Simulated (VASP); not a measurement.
# CdS (P6_3mc) in VASP: single point with LDA

Aim: the single point of CdS with LDA.

All numbers are computed with VASP 6.6.1; they aren't measurements. Logs are shortened: lines on timing, memory, paths and dates and some standing lists are left out, and cuts for length are marked.

**1. The cell of the first run**

It takes space group P6_3mc (No. 186, hexagonal). Conventional cell: a = 4.197 Å, b = 4.197 Å, c = 6.831 Å, α = 90.00°, β = 90.00°, γ = 120.00°. Cd (site symmetry 3m) has 4 S at 2.57 Å within 3.4 Å. S (site symmetry 3m) has 4 Cd at 2.57 Å within 3.4 Å.

**2. Single point, LDA**

Input file INCAR:

```
SYSTEM = CdS
ALGO = Normal ; EDIFF = 1E-6
ENCUT = 500 ; GGA = CA
GGA_COMPAT = .False. ; ISIF = 2
ISMEAR = 0 ; ISYM = 0
LASPH = .True. ; LCHARG = .False.
LREAL = .False. ; LWAVE = .False.
NBANDS = 26 ; NELM = 120
PREC = Accurate ; SIGMA = 0.02
```

Input file KPOINTS:

```
Automatic mesh
0
Gamma
  6 6 4
  0.5 0.5 0.5
```

Input file POSCAR:

```
CdS
1.0
    4.1973182999      0.0000000000      0.0000000000
   -2.0986591499      3.6349842754      0.0000000000
    0.0000000000      0.0000000000      6.8307328223
Cd S
2 2
Direct
    0.6666666667      0.3333333333      0.5002556786
    0.3333333333      0.6666666667      0.0002556786
    0.6666666667      0.3333333333      0.8767443214
    0.3333333333      0.6666666667      0.3767443214
```

Potentials or basis: VASP PAW LDA potentials, release 64 (Cd, S).

Run with:

```bash
$ cat potpaw_LDA.64/Cd/POTCAR potpaw_LDA.64/S/POTCAR > POTCAR
$ mpirun -np 1 vasp_std > vasp.out
```

OUTCAR:

```text
SYSTEM = CdS
   EDIFF = 1E-6
   ENCUT = 500
   GGA = CA
   ISIF = 2
   ISMEAR = 0
   ISYM = 0
   LASPH = .True.
   LREAL = .False.
   NELM = 120
   PREC = Accurate

 ion  position               nearest neighbor table
   1  0.667  0.333  0.500-   4 2.57   4 2.57   4 2.57   3 2.57
   2  0.333  0.667  0.000-   3 2.57   3 2.57   3 2.57   4 2.57
   3  0.667  0.333  0.877-   2 2.57   2 2.57   2 2.57   1 2.57
   4  0.333  0.667  0.377-   1 2.57   1 2.57   1 2.57   2 2.57

IMPORTANT INFORMATION: All symmetrisations will be switched off!
NOSYMM: (Re-)initialisation of all symmetry stuff for point group C_1.

----------------------------------------------------------------------------------------

                                     Primitive cell

  volume of cell :     104.2178

  direct lattice vectors                    reciprocal lattice vectors
     4.197318300  0.000000000  0.000000000     0.238247359  0.137552177  0.000000000
    -2.098659150  3.634984275  0.000000000     0.000000000  0.275104354  0.000000000
     0.000000000  0.000000000  6.830732822     0.000000000  0.000000000  0.146397177

  length of vectors
     4.197318300  4.197318300  6.830732822     0.275104354  0.275104354  0.146397177

  position of ions in fractional coordinates (direct lattice)
     0.666666667  0.333333333  0.500255679
     0.333333333  0.666666667  0.000255679
     0.666666667  0.333333333  0.876744321
     0.333333333  0.666666667  0.376744321

  ion indices of the primitive-cell ions
   primitive index   ion index
                 1           1
                 2           2
                 3           3
                 4           4

----------------------------------------------------------------------------------------

 KPOINTS: Automatic mesh

Automatic generation of k-mesh.
 Grid dimensions read from file:
 generate k-points for:    6    6    4

 Generating k-lattice:

  Cartesian coordinates                     Fractional coordinates (reciprocal lattice)
     0.039707893  0.022925363  0.000000000     0.166666667  0.000000000  0.000000000
     0.000000000  0.045850726  0.000000000     0.000000000  0.166666667  0.000000000
     0.000000000  0.000000000  0.036599294     0.000000000  0.000000000  0.250000000

  Length of vectors
     0.045850726  0.045850726  0.036599294

  Shift w.r.t. Gamma in fractional coordinates (k-lattice)
     0.500000000  0.500000000  0.500000000

 Subroutine IBZKPT returns following result:
 ===========================================

 Found    216 irreducible k-points:

 Following reciprocal coordinates:
            Coordinates               Weight
  0.083333  0.083333  0.125000      2.000000
 -0.083333  0.166667  0.125000      2.000000
 -0.166667  0.083333  0.125000      2.000000
 -0.083333 -0.083333  0.125000      2.000000
  0.083333 -0.166667  0.125000      2.000000
  0.166667 -0.083333  0.125000      2.000000
[... 16 lines left out ...]
  0.083333  0.500000  0.125000      2.000000
  0.500000 -0.416667  0.125000      2.000000
 [... further k-points ...]
   k-points           NKPTS =    216   k-points in BZ     NKDIM =    216   number of bands    NBANDS=     26
   number of dos      NEDOS =    301   number of ions     NIONS =      4
   total plane-waves  NPLWV =  51200
   dimension x,y,z NGX =    32 NGY =   32 NGZ =   50
   dimension x,y,z NGXF=    64 NGYF=   64 NGZF=  100
   ions per type =               2   2
   NGX,Y,Z   is equivalent  to a cutoff of  12.67, 12.67, 12.17 a.u.
   NGXF,Y,Z  is equivalent  to a cutoff of  25.35, 25.35, 24.34 a.u.
 SYSTEM =  CdS
   PREC   = accura    normal or accurate (medium, high low for compatibility)
   ISTART =      0    job   : 0-new  1-cont  2-samecut
   ICHARG =      2    charge: 1-file 2-atom 10-const
   ISPIN  =      1    spin polarized calculation?
   LNONCOLLINEAR =      F non collinear calculations
   LSORBIT =      F    spin-orbit coupling
   LASPH  =      T    aspherical Exc in radial PAW
   ENCUT  =  500.0 eV  36.75 Ry    6.06 a.u.   7.65  7.65 12.45*2*pi/ulx,y,z
   NELM   =    120;   NELMIN=  2; NELMDL= -5     # of ELM steps
   EDIFF  = 0.1E-05   stopping-criterion for ELM
   LREAL  =      F    real-space projection
   EDIFFG = 0.1E-04   stopping-criterion for IOM
   NSW    =      0    number of steps for IOM
   IBRION =     -1    ionic relax: 0-MD 1-quasi-New 2-CG
   NFREE  =      0    steps in history (QN), initial steepest desc. (CG)
   ISIF   =      2    stress and relaxation
   ISYM   =      0    0-nonsym 1-usesym 2-fastsym
   POTIM  = 0.5000    time-step for ionic-motion
   TEBEG  =    0.0;   TEEND  =   0.0 temperature during run
   PSTRESS=    0.0 pullay stress
   NELECT =      36.0000    total number of electrons
   NUPDOWN=      -1.0000    fix difference up-down
   EMIN   =  10.00;   EMAX   =-10.00  energy-range for DOS
   EFERMI =   0.00;   METHOD = LEGACY
   ISMEAR =     0;   SIGMA  =   0.02  broadening in eV -4-tet -1-fermi 0-gaus
   EFERMI_NEDOS =   21; number of points for ismear=-14 and -15
   IALGO  =     38    algorithm
   IMIX   =      4    mixing-type and parameters
     AMIX     =   0.40;   BMIX     =  1.00
     AMIX_MAG =   1.60;   BMIX_MAG =  1.00
  volume/ion in A,a.u.               =      26.05       175.82
  Fermi-wavevector in a.u.,A,eV,Ry     =   1.148669  2.170671 17.952093  1.319442
  Thomas-Fermi vector in A             =   2.285343
   LORBIT       =      0    0 simple, 1 ext, 2 COOP (PROOUT), +10 PAW based schemes
   GGA     = CA    functional components
   LHFCALC =     F    Hartree Fock is set to
   AEXX    =    0.0000 exact exchange contribution
   IVDW    =     0    specifies the selected vdW correction
   LEPSILON=     F    determine dielectric tensor
   LRPA    =     F    only Hartree local field effects (RPA)
 non-spin polarized calculation
 Gauss-broadening in eV      SIGMA  =   0.02
  energy-cutoff  :      500.00
  volume of cell :      104.22
 maximum number of plane-waves:      2662
   NGX = 15   NGY = 15   NGZ = 25

 number of electron      36.0000000 magnetization

 Free energy of the ion-electron system (eV)
  ---------------------------------------------------
  ext. energy  EPLUGINS =         0.00000000
  ---------------------------------------------------
  free energy    TOTEN  =       -14.69955860 eV

  energy without entropy =      -14.69955860  energy(sigma->0) =      -14.69955860

 E-fermi :   0.7282     XC(G=0):  -9.3599

 val. band max:        0.6329894749   @ k =   0.0833  -0.0000   0.1250
 cond. band min:       2.2825469139   @ k =   0.0000  -0.0833   0.1250
 fundamental gap:      1.6495574389
 Fermi energy:         0.7282154150

 k-point     1 :       0.0833    0.0833    0.1250
  band No.  band energies     occupation
      1     -11.2753      2.00000
      2     -10.9378      2.00000
      3      -6.8521      2.00000
      4      -6.8437      2.00000
      5      -6.8146      2.00000
      6      -6.7722      2.00000
[... 18 lines left out ...]
     25       8.0742      0.00000
     26       8.4196      0.00000

 k-point     2 :      -0.0833    0.1667    0.1250
  band No.  band energies     occupation
      1     -11.2753      2.00000
      2     -10.9378      2.00000
      3      -6.8521      2.00000
      4      -6.8437      2.00000
      5      -6.8146      2.00000
      6      -6.7722      2.00000
[... 18 lines left out ...]
     25       8.0742      0.00000
     26       8.4196      0.00000

 k-point     3 :      -0.1667    0.0833    0.1250
  band No.  band energies     occupation
      1     -11.2753      2.00000
      2     -10.9378      2.00000
      3      -6.8521      2.00000
      4      -6.8437      2.00000
      5      -6.8146      2.00000
      6      -6.7722      2.00000
[... 18 lines left out ...]
     25       8.0742      0.00000
     26       8.4196      0.00000

 k-point     4 :      -0.0833   -0.0833    0.1250
  band No.  band energies     occupation
      1     -11.2753      2.00000
      2     -10.9378      2.00000
      3      -6.8521      2.00000
      4      -6.8437      2.00000
      5      -6.8146      2.00000
      6      -6.7722      2.00000
[... 18 lines left out ...]
     25       8.0742      0.00000
     26       8.4196      0.00000

 k-point     5 :       0.0833   -0.1667    0.1250
  band No.  band energies     occupation
      1     -11.2753      2.00000
      2     -10.9378      2.00000
      3      -6.8521      2.00000
      4      -6.8437      2.00000
      5      -6.8146      2.00000
      6      -6.7722      2.00000
[... 18 lines left out ...]
     25       8.0742      0.00000
     26       8.4196      0.00000

 k-point     6 :       0.1667   -0.0833    0.1250
  band No.  band energies     occupation
      1     -11.2753      2.00000
      2     -10.9378      2.00000
      3      -6.8521      2.00000
      4      -6.8437      2.00000
      5      -6.8146      2.00000
      6      -6.7722      2.00000
[... 427 lines left out ...]
 k-point    21 :       0.5000    0.4167    0.1250
  band No.  band energies     occupation
      1     -10.9578      2.00000
      2     -10.8410      2.00000
      3      -6.7834      2.00000
      4      -6.7671      2.00000
      5      -6.6292      2.00000
      6      -6.6167      2.00000
[... 18 lines left out ...]
     25       8.8284      0.00000
     26      10.0697      0.00000

 k-point    22 :      -0.4167   -0.0833    0.1250
  band No.  band energies     occupation
      1     -10.9578      2.00000
      2     -10.8410      2.00000
      3      -6.7834      2.00000
      4      -6.7671      2.00000
      5      -6.6292      2.00000
      6      -6.6167      2.00000
[... 18 lines left out ...]
     25       8.8284      0.00000
     26      10.0697      0.00000

 k-point    23 :       0.0833    0.5000    0.1250
  band No.  band energies     occupation
      1     -10.9578      2.00000
      2     -10.8410      2.00000
      3      -6.7834      2.00000
      4      -6.7671      2.00000
      5      -6.6292      2.00000
      6      -6.6167      2.00000
[... 18 lines left out ...]
     25       8.8284      0.00000
     26      10.0697      0.00000

 k-point    24 :       0.5000   -0.4167    0.1250
  band No.  band energies     occupation
      1     -10.9578      2.00000
      2     -10.8410      2.00000
      3      -6.7834      2.00000
      4      -6.7671      2.00000
      5      -6.6292      2.00000
      6      -6.6167      2.00000
[... 18 lines left out ...]
     25       8.8284      0.00000
     26      10.0697      0.00000

 [... further k-points ...]

------------------------ aborting loop because EDIFF is reached ----------------------------------------

  FORCE on cell =-STRESS in cart. coord.  units (eV):
  Direction    XX          YY          ZZ          XY          YZ          ZX
  --------------------------------------------------------------------------------------
  -------------------------------------------------------------------------------------
  Total       -2.9509362     -2.9509318     -2.9186212      0.0000031      0.0000003      0.0000005
  in kB      -45.3658094    -45.3657416    -44.8690185      0.0000474      0.0000051      0.0000073
  external PRESSURE =     -45.2001898 kB  Pullay stress =       0.0000000 kB

 VOLUME and BASIS-vectors are now :
 -----------------------------------------------------------------------------
  energy-cutoff  :      500.00
  volume of cell :      104.22
      direct lattice vectors                 reciprocal lattice vectors
     4.197318300  0.000000000  0.000000000     0.238247359  0.137552177  0.000000000
    -2.098659150  3.634984275  0.000000000     0.000000000  0.275104354  0.000000000
     0.000000000  0.000000000  6.830732822     0.000000000  0.000000000  0.146397177

 POSITION                                       TOTAL-FORCE (eV/Angst)
 -----------------------------------------------------------------------------------
      2.09866      1.21166      3.41711        -0.000000      0.000000     -0.002909
     -0.00000      2.42332      0.00175         0.000000      0.000000     -0.002910
      2.09866      1.21166      5.98881        -0.000000     -0.000001      0.002911
     -0.00000      2.42332      2.57344         0.000000      0.000000      0.002909
 -----------------------------------------------------------------------------------
    total drift:                                0.000000     -0.000002     -0.000371

  FREE ENERGIE OF THE ION-ELECTRON SYSTEM (eV)
  ---------------------------------------------------
  free  energy   TOTEN  =       -14.6995586048 eV

  energy  without entropy=      -14.6995586048  energy(sigma->0) =      -14.69955860
```

It took 7.2 min on 1 thread of Intel Xeon 8481C, shared host; peak memory 0.52 GiB.

What came out:

* Free energy: -14.6996 eV
* Pressure: -4.5 GPa
* Band gap on the k mesh: 1.65 eV

Forces in eV/Å, atoms in the order of the input:
```
Cd   0.000  0.000 -0.003
Cd   0.000  0.000 -0.003
S    0.000  0.000  0.003
S    0.000  0.000  0.003
```

Caveat: the cell stands under tension; a shifted mesh leaves out Γ, where band edges can lie.
